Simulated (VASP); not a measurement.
# MgI2 in VASP: single point with PBEsol+D4

Aim: the single point of MgI2 with PBEsol+D4.

Everything below comes from runs of VASP 6.6.1. Logs are shortened: lines on timing, memory, paths and dates and some standing lists are left out, and cuts for length are marked.

## 1. The cell of the first run

The cell holds a slab with vacuum, 3 atoms: a = 4.255 Å, b = 4.255 Å, c = 21.600 Å, α = 90.00°, β = 90.00°, γ = 120.00°.

## 2. Single point, PBEsol+D4

The input, INCAR:

```
SYSTEM = MgI2
ALGO = Normal ; DIPOL = 0.5 0.5 0.417
EDIFF = 1E-6 ; ENCUT = 520
GGA = PS ; GGA_COMPAT = .False.
IDIPOL = 3 ; ISIF = 2
ISMEAR = 0 ; IVDW = 13
LASPH = .True. ; LCHARG = .False.
LDIPOL = .True. ; LREAL = .False.
LWAVE = .False. ; NBANDS = 15
NELM = 120 ; NELMDL = -8
PREC = Accurate ; SIGMA = 0.04
```

The input, KPOINTS:

```
k-points
0
Gamma
  9 9 1
  0 0 0
```

The input, POSCAR:

```
MgI2
1.0
    4.2554203216      0.0000000000      0.0000000000
   -2.1277101608      3.6853021023      0.0000000000
    0.0000000000      0.0000000000     21.6000000000
I Mg
2 1
Direct
    0.3333333333      0.6666666667      0.3427874048
    0.6666669698      0.3333335080      0.4921548858
    0.0000001002      0.0000003681      0.4175508002
```

Potentials or basis: VASP PAW PBE potentials, release 64 (I, Mg).

Launch:

```sh
$ cat potpaw_PBE.64/I/POTCAR potpaw_PBE.64/Mg/POTCAR > POTCAR
$ mpirun -np 1 vasp_std > vasp.out
```

OUTCAR:

```text
SYSTEM = MgI2
   EDIFF = 1E-6
   ENCUT = 520
   GGA = PS
   ISIF = 2
   ISMEAR = 0
   IVDW = 13
   LASPH = .True.
   LREAL = .False.
   NELM = 120
   NELMDL = -8
   PREC = Accurate

 ion  position               nearest neighbor table
   1  0.333  0.667  0.343-   3 2.94   3 2.94   3 2.94
   2  0.667  0.333  0.492-   3 2.94   3 2.94   3 2.94
   3  0.000  0.000  0.418-   2 2.94   2 2.94   2 2.94   1 2.94   1 2.94   1 2.94

  LATTYP: Found a hexagonal cell.
 ALAT       =     4.2554203216
 C/A-ratio  =     5.0758793180

  Lattice vectors:

 A1 = (   4.2554203216,   0.0000000000,   0.0000000000)
 A2 = (  -2.1277101608,   3.6853021023,   0.0000000000)
 A3 = (   0.0000000000,   0.0000000000,  21.6000000000)

Analysis of symmetry for initial positions (statically):
=====================================================================
 Subroutine PRICEL returns:
 Original cell was already a primitive cell.

 Routine SETGRP: Setting up the symmetry group for a
 hexagonal supercell.

 Subroutine GETGRP returns: Found  6 space group operations
 (whereof  6 operations were pure point group operations)
 out of a pool of 24 trial point group operations.

The static configuration has the point symmetry C_3v.

Analysis of symmetry for dynamics (positions and initial velocities):
=====================================================================
 Subroutine PRICEL returns:
 Original cell was already a primitive cell.

 Routine SETGRP: Setting up the symmetry group for a
 hexagonal supercell.

 Subroutine GETGRP returns: Found  6 space group operations
 (whereof  6 operations were pure point group operations)
 out of a pool of 24 trial point group operations.

The dynamic configuration has the point symmetry C_3v.

 Subroutine INISYM returns: Found  6 space group operations
 (whereof  6 operations are pure point group operations),
 and found     1 'primitive' translations

----------------------------------------------------------------------------------------

                                     Primitive cell

  volume of cell :     338.7422

  direct lattice vectors                    reciprocal lattice vectors
     4.255420322  0.000000000  0.000000000     0.234994413  0.135674088  0.000000000
    -2.127710161  3.685302102  0.000000000     0.000000000  0.271348175  0.000000000
     0.000000000  0.000000000 21.600000000     0.000000000  0.000000000  0.046296296

  length of vectors
     4.255420322  4.255420322 21.600000000     0.271348175  0.271348175  0.046296296

  position of ions in fractional coordinates (direct lattice)
     0.333333333  0.666666667  0.342787405
     0.666666970  0.333333508  0.492154886
     0.000000100  0.000000368  0.417550800

  ion indices of the primitive-cell ions
   primitive index   ion index
                 1           1
                 2           2
                 3           3

----------------------------------------------------------------------------------------

 KPOINTS: k-points

Automatic generation of k-mesh.
 Grid dimensions read from file:
 generate k-points for:    9    9    1

 Generating k-lattice:

  Cartesian coordinates                     Fractional coordinates (reciprocal lattice)
     0.026110490  0.015074899  0.000000000     0.111111111  0.000000000  0.000000000
     0.000000000  0.030149797  0.000000000     0.000000000  0.111111111  0.000000000
     0.000000000  0.000000000  0.046296296     0.000000000  0.000000000  1.000000000

  Length of vectors
     0.030149797  0.030149797  0.046296296

  Shift w.r.t. Gamma in fractional coordinates (k-lattice)
     0.000000000  0.000000000  0.000000000

 Subroutine IBZKPT returns following result:
 ===========================================

 Found     12 irreducible k-points:

 Following reciprocal coordinates:
            Coordinates               Weight
  0.000000  0.000000  0.000000      1.000000
  0.111111  0.000000  0.000000      6.000000
  0.222222  0.000000  0.000000      6.000000
  0.333333  0.000000  0.000000      6.000000
  0.444444  0.000000  0.000000      6.000000
  0.111111  0.111111  0.000000      6.000000
  0.222222  0.111111  0.000000     12.000000
  0.333333  0.111111  0.000000     12.000000
  0.444444  0.111111  0.000000      6.000000
  0.222222  0.222222  0.000000      6.000000
  0.333333  0.222222  0.000000     12.000000
  0.333333  0.333333  0.000000      2.000000
   k-points           NKPTS =     12   k-points in BZ     NKDIM =     12   number of bands    NBANDS=     15
   number of dos      NEDOS =    301   number of ions     NIONS =      3
   total plane-waves  NPLWV = 165888
   dimension x,y,z NGX =    32 NGY =   32 NGZ =  162
   dimension x,y,z NGXF=    64 NGYF=   64 NGZF=  324
   ions per type =               2   1
   NGX,Y,Z   is equivalent  to a cutoff of  12.50, 12.50, 12.47 a.u.
   NGXF,Y,Z  is equivalent  to a cutoff of  25.00, 25.00, 24.94 a.u.
 SYSTEM =  MgI2
   PREC   = accura    normal or accurate (medium, high low for compatibility)
   ISTART =      0    job   : 0-new  1-cont  2-samecut
   ICHARG =      2    charge: 1-file 2-atom 10-const
   ISPIN  =      1    spin polarized calculation?
   LNONCOLLINEAR =      F non collinear calculations
   LSORBIT =      F    spin-orbit coupling
   LASPH  =      T    aspherical Exc in radial PAW
   ENCUT  =  520.0 eV  38.22 Ry    6.18 a.u.   7.91  7.91 40.16*2*pi/ulx,y,z
   NELM   =    120;   NELMIN=  2; NELMDL= -8     # of ELM steps
   EDIFF  = 0.1E-05   stopping-criterion for ELM
   LREAL  =      F    real-space projection
   EDIFFG = 0.1E-04   stopping-criterion for IOM
   NSW    =      0    number of steps for IOM
   IBRION =     -1    ionic relax: 0-MD 1-quasi-New 2-CG
   NFREE  =      0    steps in history (QN), initial steepest desc. (CG)
   ISIF   =      2    stress and relaxation
   ISYM   =      2    0-nonsym 1-usesym 2-fastsym
   POTIM  = 0.5000    time-step for ionic-motion
   TEBEG  =    0.0;   TEEND  =   0.0 temperature during run
   PSTRESS=    0.0 pullay stress
   NELECT =      16.0000    total number of electrons
   NUPDOWN=      -1.0000    fix difference up-down
   EMIN   =  10.00;   EMAX   =-10.00  energy-range for DOS
   EFERMI =   0.00;   METHOD = LEGACY
   ISMEAR =     0;   SIGMA  =   0.04  broadening in eV -4-tet -1-fermi 0-gaus
   EFERMI_NEDOS =   21; number of points for ismear=-14 and -15
   IALGO  =     38    algorithm
   IMIX   =      4    mixing-type and parameters
     AMIX     =   0.40;   BMIX     =  1.00
     AMIX_MAG =   1.60;   BMIX_MAG =  1.00
  volume/ion in A,a.u.               =     112.91       761.98
  Fermi-wavevector in a.u.,A,eV,Ry     =   0.591777  1.118297  4.764767  0.350201
  Thomas-Fermi vector in A             =   1.640337
   LORBIT       =      0    0 simple, 1 ext, 2 COOP (PROOUT), +10 PAW based schemes
   GGA     = PS    functional components
   LHFCALC =     F    Hartree Fock is set to
   AEXX    =    0.0000 exact exchange contribution
   IVDW    =    13    specifies the selected vdW correction
   LEPSILON=     F    determine dielectric tensor
   LRPA    =     F    only Hartree local field effects (RPA)
 non-spin polarized calculation
 Gauss-broadening in eV      SIGMA  =   0.04
  energy-cutoff  :      520.00
  volume of cell :      338.74
 maximum number of plane-waves:      9168
 NGX is ok and might be reduce to    32
   NGX = 15   NGY = 15   NGZ = 81

 number of electron      15.9999999 magnetization

 dipolmoment           0.000000      0.000000     -0.000689 electrons x Angstroem

 Free energy of the ion-electron system (eV)
  ---------------------------------------------------
  ext. energy  EPLUGINS =         0.00000000
  ---------------------------------------------------
  free energy    TOTEN  =        -8.36880863 eV

  energy without entropy =       -8.36880863  energy(sigma->0) =       -8.36880863

 E-fermi :  -3.8213     XC(G=0):  -2.9768

 val. band max:       -4.0194434843   @ k =   0.0000   0.0000   0.0000
 cond. band min:      -0.2793266401   @ k =   0.4444   0.0000   0.0000
 fundamental gap:      3.7401168442
 Fermi energy:        -3.8213092841

 k-point     1 :       0.0000    0.0000    0.0000
  band No.  band energies     occupation
      1     -15.7069      2.00000
      2     -15.1314      2.00000
      3      -6.7228      2.00000
      4      -4.3604      2.00000
      5      -4.3355      2.00000
      6      -4.3355      2.00000
      7      -4.0194      2.00000
      8      -4.0194      2.00000
      9      -0.0548      0.00000
     10       0.7466      0.00000
     11       2.2449      0.00000
     12       2.2824      0.00000
     13       2.5492      0.00000
     14       2.5492      0.00000
     15       2.9139      0.00000

 k-point     2 :       0.1111    0.0000    0.0000
  band No.  band energies     occupation
      1     -15.6515      2.00000
      2     -15.1023      2.00000
      3      -6.6836      2.00000
      4      -4.8691      2.00000
      5      -4.4818      2.00000
      6      -4.3853      2.00000
      7      -4.2373      2.00000
      8      -4.0316      2.00000
      9       0.3526      0.00000
     10       1.1802      0.00000
     11       2.0277      0.00000
     12       2.3204      0.00000
     13       2.6129      0.00000
     14       2.7706      0.00000
     15       3.1552      0.00000
[... 149 lines left out ...]
      3      -7.0908      2.00000
      4      -6.4226      2.00000
      5      -6.0025      2.00000
      6      -5.3884      2.00000
      7      -4.6840      2.00000
      8      -4.3779      2.00000
      9       0.5347      0.00000
     10       2.4975      0.00000
     11       2.8637      0.00000
     12       2.8884      0.00000
     13       3.5035      0.00000
     14       4.2403      0.00000
     15       4.4865      0.00000

 k-point    12 :       0.3333    0.3333    0.0000
  band No.  band energies     occupation
      1     -14.9755      2.00000
      2     -14.9656      2.00000
      3      -7.0139      2.00000
      4      -6.3014      2.00000
      5      -6.2950      2.00000
      6      -5.6872      2.00000
      7      -4.5276      2.00000
      8      -4.5250      2.00000
      9       0.6277      0.00000
     10       2.7615      0.00000
     11       2.7651      0.00000
     12       3.7245      0.00000
     13       4.2220      0.00000
     14       4.2263      0.00000
     15       4.2338      0.00000

------------------------ aborting loop because EDIFF is reached ----------------------------------------

 vacuum level on the upper side and lower side of the slab       (xc-potential included)        -0.149        -0.143

  DFT-D4 for vdW energy calculation

  Edisp (eV):   -0.33092

  FORCE on cell =-STRESS in cart. coord.  units (eV):
  Direction    XX          YY          ZZ          XY          YZ          ZX
  --------------------------------------------------------------------------------------
  -------------------------------------------------------------------------------------
  Total      -1.27863    -1.27863     0.02538     0.00000     0.00000    -0.00000
  in kB      -6.04764    -6.04764     0.12005     0.00000     0.00000    -0.00000
  external pressure =       -3.99 kB  Pullay stress =        0.00 kB

 VOLUME and BASIS-vectors are now :
 -----------------------------------------------------------------------------
  energy-cutoff  :      520.00
  volume of cell :      338.74
      direct lattice vectors                 reciprocal lattice vectors
     4.255420322  0.000000000  0.000000000     0.234994413  0.135674088  0.000000000
    -2.127710161  3.685302102  0.000000000     0.000000000  0.271348175  0.000000000
     0.000000000  0.000000000 21.600000000     0.000000000  0.000000000  0.046296296

 POSITION                                       TOTAL-FORCE (eV/Angst)
 -----------------------------------------------------------------------------------
     -0.00000      2.45687      7.40421         0.000000      0.000000     -0.003336
      2.12771      1.22843     10.63055        -0.000000     -0.000000      0.013663
     -0.00000      0.00000      9.01910         0.000000     -0.000000     -0.010327
 -----------------------------------------------------------------------------------
    total drift:                               -0.000516     -0.000327     -0.000122

  FREE ENERGIE OF THE ION-ELECTRON SYSTEM (eV)
  ---------------------------------------------------
  free  energy   TOTEN  =        -8.6997241852 eV

  energy  without entropy=       -8.6997241852  energy(sigma->0) =       -8.69972419

 vacuum level on the upper side and lower side of the slab         2.451         2.458
```

It took 85 s on 1 thread of Intel Xeon (Emerald Rapids), shared host; peak memory 0.44 GiB.

Results:

```
Free energy                : -8.6997 eV
Largest force              : 0.014 eV/Å
Band gap on the k mesh     : 3.74 eV (least direct gap 3.96 eV)
Dispersion energy per atom : -0.110 eV
```

Forces on the atoms (eV/Å):
```
I    0.000  0.000 -0.003
I    0.000  0.000  0.014
Mg   0.000  0.000 -0.010
```

Caveat: the PAW data sets were made with another functional, which shifts forces and pressure a little; spin-orbit coupling is left out, which moves the levels of the heavy elements.
